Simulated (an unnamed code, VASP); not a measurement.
## Two plane-wave programs on Li3SCl

The input POSCAR:

```
Li3SCl
1.0
    4.5789803827      0.0000000000      0.0000000000
    0.0000000000      4.5789803827      0.0000000000
    0.0000000000      0.0000000000      4.5789803827
Cl S Li
1 1 3
Direct
    0.0000000000      0.0000000000      0.0000000000
    0.5000000000      0.5000000000      0.5000000000
    0.5000000000      0.5000000000      0.0000000000
    0.5000000000      0.0000000000      0.5000000000
    0.0000000000      0.5000000000      0.5000000000
```

INCAR.step1

```
PREC = Accurate
ENCUT = 520
EDIFF = 1E-5
ISMEAR = 0
SIGMA = 0.01
LREAL = F
LASPH = T
NELM = 80
ALGO = Normal
ISIF = 2
LWAVE = T
GGA = PE
NBANDS = 19
```

INCAR.step2

```
PREC = Accurate
ENCUT = 520
EDIFF = 1E-6
ISMEAR = 0
SIGMA = 0.01
LREAL = F
LASPH = T
NELM = 80
ALGO = Normal
ISIF = 2
LWAVE = F
LCHARG = T
GGA = PE
LHFCALC = T
HFSCREEN = 0.2079
PRECFOCK = Fast
LELF = T
LVHAR = T
ISTART = 1
NBANDS = 19
```

Contents of KPOINTS:

```
Automatic mesh
0
Gamma
  4 4 4
```

Input for the unnamed code:

```yaml
crystal:
  lattice:
    - [4.5789803827, 0.0, 0.0]
    - [0.0, 4.5789803827, 0.0]
    - [0.0, 0.0, 4.5789803827]
  atoms:
    - { symbol: Cl, position: [0.0, 0.0, 0.0] }
    - { symbol: S, position: [0.5, 0.5, 0.5] }
    - { symbol: Li, position: [0.5, 0.5, 0.0] }
    - { symbol: Li, position: [0.5, 0.0, 0.5] }
    - { symbol: Li, position: [0.0, 0.5, 0.5] }
kpoints:
  mp_grid: { grid: [4, 4, 4] }
hamiltonian:
  xc: hse06
scf:
  occupations: { method: fixed }
  n_extra_bands: 5
output:
  forces: true
  stress: true
  eigenvalues: true
```

Alike in both runs: task single point; functional HSE06; k mesh 4 × 4 × 4; no spin polarisation.

```csv
,VASP,unnamed code
version,VASP 6.6.1,unnamed code
potentials or method,"VASP PAW PBE potentials, release 64 (Cl, S, Li_sv)","plane waves, PAW"
plane-wave cutoff (eV),520,420
occupations,"gaussian, width 0.01 eV",fixed
valence electrons in the cell,22,22
```

|  | VASP | unnamed code | unnamed code less VASP |
| --- | --- | --- | --- |
| gap on the k mesh at the Fermi level (eV) | 5.25 | 5.25 | -0.002 |

The unnamed code's warnings: stress exchange threshold loose, stress scf threshold loose.

Noted on VASP's run: the cutoff is under 1.25 times that of the potentials, so the pressure is a little rough.

How long it took:

- unnamed code: 16 s of wall time on 4 threads of an Arm Neoverse N1, started by `dft run input.yaml --threads 4 --pin off --max-ram 4608MiB --backend cpu --events-out ev --progress --plain --runs-dir out`.

Each time is that of a single run on a shared host, so it is rough. A time includes anything else that the run computed. The unnamed code was a development build.
